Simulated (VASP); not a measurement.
# Al14GeN16 (a cell with a defect) in VASP: notebook, part 2 of 2

VASP 6.6.1.

### 4 Single point, PBE, collinear spin

INCAR reads:

```
ALGO = Normal
EDIFF = 1E-6
ENCUT = 520
GGA = PE
GGA_COMPAT = F
ISIF = 2
ISMEAR = -1
ISPIN = 2
LASPH = T
LCHARG = F
LORBIT = 11
LREAL = Auto
LWAVE = F
MAGMOM = 0 0.41 0.01 0.01 0.09 0.54 0 0 0 0.54 0 0 0 0 0 0 0 0 0 0 0 0 0 0 0 0 0 0 0 0 0
NBANDS = 93
NELM = 200
NUPDOWN = 2.0
PREC = Accurate
SIGMA = 0.01
```

KPOINTS reads:

```
k-points
0
Gamma
  1 1 1
```

POSCAR reads:

```
Al14GeN16
1.0
    6.2595139128      0.0000000578      0.0000000000
   -3.1297570064      5.4208980350      0.0000000000
    0.0000000000      0.0000000000     10.0348065929
Ge N Al
1 16 14
Direct
    0.3353996999      0.1636850656      0.2520814055
    0.3475178381      0.1516325984      0.4362464518
    0.1691490725      0.3293243548      0.1900826305
    0.3316526181      0.1665173752      0.9406759374
    0.1656678188      0.3331701256      0.7044740849
    0.3453085472      0.6952052029      0.4380619555
    0.1657070094      0.8297912196      0.1879429407
    0.3316499299      0.6692358835      0.9411306141
    0.1648308809      0.8326072804      0.6922103056
    0.8008630647      0.1515513159      0.4376764231
    0.6693366119      0.3337269576      0.1878746146
    0.8292765094      0.1672032356      0.9413409634
    0.6662438922      0.3339379957      0.6923514799
    0.8307921972      0.6679367885      0.4401800123
    0.6676556862      0.8305854023      0.1886267677
    0.8307946919      0.6679351900      0.9408417452
    0.6665168861      0.8320524137      0.6933694090
    0.3304375318      0.1681721742      0.7473178120
    0.1656372229      0.3330838586      0.9935811931
    0.3371961025      0.6658566529      0.2548154825
    0.1594602025      0.8250631363      0.5047880543
    0.3310414930      0.6652136259      0.7474930875
    0.1653656176      0.8329790460      0.9957840754
    0.8325103072      0.1614590729      0.2546363731
    0.6736534301      0.3393721745      0.5048983054
    0.8334591032      0.1675716632      0.7476321077
    0.6655182900      0.3334636516      0.9957694220
    0.8306466962      0.6684275079      0.2527754598
    0.6651402933      0.8325955410      0.5045235747
    0.8311796432      0.6676769619      0.7514804785
    0.6650655020      0.8336696285      0.9991650663
```

Potentials or basis: VASP PAW PBE potentials, release 64 (Ge_d, N, Al).

Command:

```
$ cat potpaw_PBE.64/Ge_d/POTCAR potpaw_PBE.64/N/POTCAR potpaw_PBE.64/Al/POTCAR > POTCAR
$ mpirun -np 1 vasp_gam > vasp.out
```

OUTCAR:

```text
EDIFF = 1E-6
   ENCUT = 520
   GGA = PE
   ISIF = 2
   ISMEAR = -1
   ISPIN = 2
   LASPH = T
   LORBIT = 11
   LREAL = Auto
   NELM = 200
   NUPDOWN = 2.0
   PREC = Accurate

 ion  position               nearest neighbor table
   1  0.335  0.164  0.252-   2 1.85   3 1.90   7 1.92  11 1.92  24 3.12  20 3.12  28 3.13  28 3.13
                            25 3.13  21 3.13  27 3.13  23 3.14  20 3.14  24 3.14
   2  0.348  0.152  0.436-   1 1.85  25 1.90  21 1.91
   3  0.169  0.329  0.190-   1 1.90  24 1.94  20 1.94  19 1.97
   4  0.332  0.167  0.941-  19 1.88  23 1.89  27 1.89  18 1.94
   5  0.166  0.333  0.704-  18 1.84  22 1.85  26 1.85
   6  0.345  0.695  0.438-  21 1.85  20 1.85  29 1.86
   7  0.166  0.830  0.188-   1 1.92  23 1.93  28 1.93  20 1.94
   8  0.332  0.669  0.941-  23 1.87  19 1.90  31 1.90  22 1.94
   9  0.165  0.833  0.692-  21 1.88  22 1.89  18 1.90  30 1.90
  10  0.801  0.152  0.438-  24 1.85  25 1.85  29 1.86
  11  0.669  0.334  0.188-   1 1.92  27 1.93  28 1.93  24 1.94
  12  0.829  0.167  0.941-  27 1.87  19 1.90  31 1.90  26 1.94
  13  0.666  0.334  0.692-  25 1.88  26 1.89  18 1.90  30 1.90
  14  0.831  0.668  0.440-  28 1.88  25 1.90  21 1.90  29 1.90
  15  0.668  0.831  0.189-  28 1.88  31 1.90  20 1.91  24 1.91
  16  0.831  0.668  0.941-  31 1.89  27 1.90  23 1.90  30 1.90
[... 15 lines left out ...]
  25  0.674  0.339  0.505-  10 1.85  13 1.88  14 1.90   2 1.90  26 3.03  21 3.04  30 3.05  18 3.06
                            28 3.10  24 3.11  29 3.11   1 3.13  29 3.15  21 3.22
  26  0.833  0.168  0.748-   5 1.85  13 1.89  17 1.90  12 1.94  25 3.03  29 3.04  19 3.06  27 3.08
                            31 3.11  18 3.11  22 3.11  30 3.12  30 3.14  22 3.14  18 3.15
  27  0.666  0.333  0.996-  12 1.87   4 1.89  16 1.90  11 1.93  30 3.05  26 3.08  18 3.08  31 3.13
                            23 3.13  19 3.13  23 3.13  19 3.13  31 3.13   1 3.13  28 3.15  24 3.18
  28  0.831  0.668  0.253-  15 1.88  14 1.88  11 1.93   7 1.93  24 3.08  20 3.08  21 3.09  29 3.09
                            25 3.10  31 3.11   1 3.13   1 3.13  23 3.15  27 3.15  20 3.18  24 3.18
  29  0.665  0.833  0.505-  10 1.86   6 1.86  17 1.90  14 1.90  22 3.04  26 3.04  30 3.06  20 3.07
                            24 3.08  28 3.09  25 3.11  21 3.12  21 3.14  25 3.15
[... 336 lines left out ...]
      3     -18.4473      1.00000
      4     -18.3819      1.00000
      5     -18.3678      1.00000
      6      -9.9585      1.00000
[... 72 lines left out ...]
     79      11.5435      0.00000
     80      11.6057      0.00000
 [bands above 80 left out]

------------------------ aborting loop because EDIFF is reached ----------------------------------------

  FORCE on cell =-STRESS in cart. coord.  units (eV):
  Direction    XX          YY          ZZ          XY          YZ          ZX
  --------------------------------------------------------------------------------------
  -------------------------------------------------------------------------------------
  Total       11.6289253      9.8009842     -6.1465109     -1.7297609      0.6690312     -1.0623330
  in kB       54.7178856     46.1168267    -28.9213381     -8.1390891      3.1480102     -4.9986231
  external PRESSURE =      23.9711247 kB  Pullay stress =       0.0000000 kB

 VOLUME and BASIS-vectors are now :
 -----------------------------------------------------------------------------
  energy-cutoff  :      520.00
  volume of cell :      340.50
      direct lattice vectors                 reciprocal lattice vectors
     6.259513913  0.000000058  0.000000000     0.159756813  0.092235641  0.000000000
    -3.129757006  5.420898035  0.000000000    -0.000000002  0.184471279  0.000000000
     0.000000000  0.000000000 10.034806593     0.000000000  0.000000000  0.099653141

 POSITION                                       TOTAL-FORCE (eV/Angst)
 -----------------------------------------------------------------------------------
      1.58714      0.88732      2.52959         0.176488     -0.103188     -0.321130
      1.70072      0.82198      4.37765         0.639956     -0.388990     -0.404729
      0.02809      1.78523      1.90744         0.051378     -0.035029      0.615326
      1.55483      0.90267      9.43950         0.346729     -0.175110      0.545025
     -0.00574      1.80608      7.06926        -0.284422      0.150755      1.463580
     -0.01436      3.76864      4.39587         0.089399      0.352457      0.098375
[... 23 lines left out ...]
      3.11311      3.61941      7.54096         0.152770     -0.091824     -0.325332
      1.55380      4.51924     10.02643        -0.316978      0.174534     -0.529678
 -----------------------------------------------------------------------------------
    total drift:                                0.000777      0.001088      0.002443

  FREE ENERGIE OF THE ION-ELECTRON SYSTEM (eV)
  ---------------------------------------------------
  free  energy   TOTEN  =      -216.1983605354 eV

  energy  without entropy=     -216.1980977363  energy(sigma->0) =     -216.19822914

 total charge

# of ion       s       p       d       tot
------------------------------------------
    1        0.980   1.291  10.308  12.579
    2        1.238   2.505   0.000   3.744
    3        1.192   2.637   0.000   3.829
    4        1.197   2.681   0.000   3.878
    5        1.203   2.619   0.000   3.822
    6        1.240   2.530   0.000   3.771
[... 23 lines left out ...]
   30        0.342   0.444   0.000   0.786
   31        0.340   0.444   0.000   0.784
--------------------------------------------------
tot         25.050  49.812  10.308  85.169

 magnetization (x)

# of ion       s       p       d       tot
------------------------------------------
    1       -0.003  -0.005   0.006  -0.002
    2        0.012   0.351   0.000   0.363
    3       -0.000   0.010   0.000   0.010
    4        0.001   0.007   0.000   0.007
    5        0.002   0.073   0.000   0.075
    6        0.017   0.459   0.000   0.476
[... 23 lines left out ...]
   30       -0.000  -0.000   0.000  -0.001
   31       -0.000   0.000   0.000  -0.000
--------------------------------------------------
tot          0.029   1.344   0.006   1.378
```

OSZICAR:

```text
N       E                     dE             d eps       ncg     rms          rms(c)
DAV:   1     0.126277088308E+04    0.12628E+04   -0.69966E+04   526   0.195E+03
DAV:   2    -0.768344424372E+01   -0.12705E+04   -0.11352E+04   497   0.685E+02
[... 13 lines left out ...]
DAV:  16    -0.216198353921E+03    0.34303E-03   -0.16818E-03   408   0.116E-01    0.221E-01
DAV:  17    -0.216198286258E+03    0.67663E-04   -0.97429E-04   496   0.577E-02    0.435E-02
DAV:  18    -0.216198359490E+03   -0.73232E-04   -0.96915E-05   392   0.375E-02    0.487E-02
DAV:  19    -0.216198357941E+03    0.15482E-05   -0.93092E-05   504   0.182E-02    0.116E-02
DAV:  20    -0.216198360145E+03   -0.22031E-05   -0.84693E-06   400   0.957E-03    0.588E-03
DAV:  21    -0.216198360535E+03   -0.39084E-06   -0.29786E-06   248   0.413E-03
   1 F= -.21619836E+03 E0= -.21619823E+03  d E =-.262799E-03  mag=     2.0000
```

It took 3.2 min on 1 thread of Intel Xeon 8481C, shared host; peak memory 0.56 GiB.

Results:

| Item | Value |
| --- | --- |
| Free energy | -216.1984 eV |
| Pressure | 2.4 GPa |
| Largest force | 1.499 eV/Å |
| Net moment | 2.00 μB per cell |
| Site moments | Ge -0.00; N +0.36, +0.01, +0.07, +0.48, +0.00, -0.00 (each value once); Al +0.00, -0.00, -0.01 (each value once) μB |
| Valence electrons inside the program's atomic spheres | Ge 12.58; N 3.74, 3.83, 3.88, 3.82, 3.77, 3.84, 3.89 (each value once); Al 0.79, 0.77, 0.78, 0.81 (each value once) |

Forces on the atoms (eV/Å):
```
Ge   0.176 -0.103 -0.321
N    0.640 -0.389 -0.405
N    0.051 -0.035  0.615
N    0.347 -0.175  0.545
N   -0.284  0.151  1.464
N    0.089  0.352  0.098
N   -0.160  0.333  0.474
N    0.184  0.071  0.636
N   -0.066  0.099  0.064
N   -0.254 -0.205  0.089
N   -0.373 -0.053  0.464
N    0.051 -0.202  0.618
N   -0.122  0.004  0.057
N    0.155 -0.078  0.638
N   -0.162  0.111  0.739
N    0.181 -0.097  0.360
N   -0.268  0.162 -0.073
Al  -0.607  0.359 -0.212
Al  -0.117  0.060 -1.102
Al   0.131  0.099 -1.326
Al  -0.557  0.270  0.158
Al   0.078 -0.993 -0.131
Al   0.083  0.195 -0.458
Al  -0.018 -0.180 -1.337
Al  -0.509  0.346  0.160
Al   0.898  0.432 -0.139
Al  -0.130 -0.173 -0.460
Al   0.109 -0.064 -0.823
Al   0.618 -0.378  0.461
Al   0.153 -0.092 -0.325
Al  -0.317  0.175 -0.530
```

Stress tensor (GPa, compression positive):
```
 5.47 -0.81 -0.50
-0.81  4.61  0.31
-0.50  0.31 -2.89
```

Caveat: the k points lie up to 1.16 Å⁻¹ apart, too coarse for converged energies, forces and pressures; the total moment is fixed, so each spin has its own Fermi level and the state may be an excited one.

### 5 Single point, PBE

INCAR reads:

```
ALGO = Normal
EDIFF = 1E-6
ENCUT = 520
GGA = PE
GGA_COMPAT = F
ISIF = 2
ISMEAR = 0
LASPH = T
LCHARG = F
LREAL = Auto
LWAVE = F
NBANDS = 89
NELM = 120
PREC = Accurate
SIGMA = 0.01
```

KPOINTS reads:

```
Automatic mesh
0
Gamma
  1 1 1
  0.25 0.25 0.25
```

POSCAR reads:

```
Al14GeN16
1.0
    6.2595139128      0.0000000578      0.0000000000
   -3.1297570064      5.4208980350      0.0000000000
    0.0000000000      0.0000000000     10.0348065929
Ge N Al
1 16 14
Direct
    0.3277662494      0.1726605461      0.2591385226
    0.3167618903      0.1838077184      0.4400895436
    0.1613820636      0.3383913622      0.1939119819
    0.3314684340      0.1684960323      0.9427831195
    0.1667823161      0.3337643389      0.7039872880
    0.4278165074      0.7998284999      0.4253043259
    0.1681984594      0.8378704852      0.1890229475
    0.3334834153      0.6729559573      0.9430859302
    0.1726357399      0.8344960922      0.6905000931
    0.6996764654      0.0718180296      0.4247135244
    0.6626789116      0.3328942075      0.1889959134
    0.8267796959      0.1664003273      0.9430754366
    0.6655946216      0.3270254689      0.6904236355
    0.8474080776      0.6530456854      0.4398182059
    0.6734836524      0.8268685342      0.1826582027
    0.8346056413      0.6653257140      0.9404048131
    0.6730012010      0.8268608302      0.6982590049
    0.3288120789      0.1714731976      0.7494357651
    0.1640592606      0.3358798245      0.9920065415
    0.3485085549      0.6823156830      0.2472120611
    0.1819860764      0.8586914167      0.5032235095
    0.3308006518      0.6595842091      0.7493624642
    0.1683460403      0.8369779073      0.9974320301
    0.8177706517      0.1518540329      0.2469599114
    0.6418611899      0.3182701962      0.5030597652
    0.8407289006      0.1693334420      0.7494293796
    0.6630944161      0.3318441788      0.9974109152
    0.8343012202      0.6665128137      0.2509186634
    0.6893451907      0.8110568754      0.5155911340
    0.8394487847      0.6605352112      0.7523301664
    0.6681528716      0.8318018409      0.9947359033
```

Command:

```
$ cat potpaw_PBE.64/Ge_d/POTCAR potpaw_PBE.64/N/POTCAR potpaw_PBE.64/Al/POTCAR > POTCAR
$ mpirun -np 1 vasp_std > vasp.out
```

Wall time 5.9 min (1 thread of Intel Xeon 8481C, shared host); peak memory 0.49 GiB.

Results (log left out):

- Free energy: -227.7946 eV
- Pressure: 1.1 GPa
- Largest force: 0.274 eV/Å
- Band gap on the k mesh: 2.39 eV

Forces in eV/Å, atoms in the order of the input:
```
Ge   0.016 -0.004  0.053
N    0.140 -0.090 -0.068
N   -0.200  0.144  0.012
N    0.182 -0.100  0.040
N   -0.250  0.112 -0.008
N   -0.082 -0.106 -0.073
N   -0.104  0.082  0.018
N    0.199 -0.109 -0.041
N   -0.157  0.073  0.047
N    0.056  0.138  0.013
N   -0.114  0.009  0.014
N    0.216 -0.107 -0.036
N   -0.144  0.131  0.043
N    0.162 -0.096  0.037
N   -0.133  0.066 -0.048
N    0.212 -0.109  0.022
N   -0.139  0.104 -0.130
Al   0.119 -0.076  0.042
Al  -0.119  0.064 -0.014
Al   0.087 -0.081 -0.030
Al  -0.184  0.007 -0.021
Al   0.095 -0.095  0.017
Al  -0.119  0.090 -0.001
Al   0.102 -0.041 -0.037
Al  -0.098  0.147 -0.013
Al   0.140 -0.040  0.005
Al  -0.146  0.052  0.005
Al   0.123 -0.070  0.021
Al   0.120 -0.067  0.117
Al   0.153 -0.098 -0.018
Al  -0.132  0.070  0.032
```

Stress tensor (GPa, compression positive):
```
 0.44 -2.49  0.92
-2.49 -2.43 -0.52
 0.92 -0.52  5.40
```

Levels at points of the mesh, in eV from the valence-band top:
| k point | band 66 | band 67 | band 68 | band 69 | band 70 | band 71 |
| --- | --- | --- | --- | --- | --- | --- |
| (0.25, 0.25, 0.25) | -1.37 | -0.76 | -0.01 | 2.39 | 4.13 | 4.45 |

Caveat: the k points lie up to 0.58 Å⁻¹ apart.

### 6 The runs side by side

| spin | fixed moment (μB) | cell | k mesh | smearing | gap on the mesh (eV) | pressure (GPa) | largest force (eV/Å) |
| --- | --- | --- | --- | --- | --- | --- | --- |
| off | - | as given, atomic positions A | 1 × 1 × 1 | fermi-dirac 0.01 eV | 2.49 | 2.3 | 1.64 |
| collinear | 2.0 | as given, atomic positions B | 1 × 1 × 1 | fermi-dirac 0.01 eV | - | 2.4 | 1.50 |
| off | - | as given, atomic positions A | 1 × 1 × 1, shifted | gaussian 0.01 eV | 2.39 | 1.1 | 0.27 |

Alike in all rows: task single point; level PBE; potentials or basis VASP PAW PBE potentials, release 64 (Ge_d, N, Al); cutoff (eV) 520.

Caveats: all runs use coarse meshes; the total moment is fixed, so each spin has its own Fermi level and the state may be an excited one (at least some runs).

Total energies depend on the potentials used, so only differences within one code and one set of settings carry meaning.
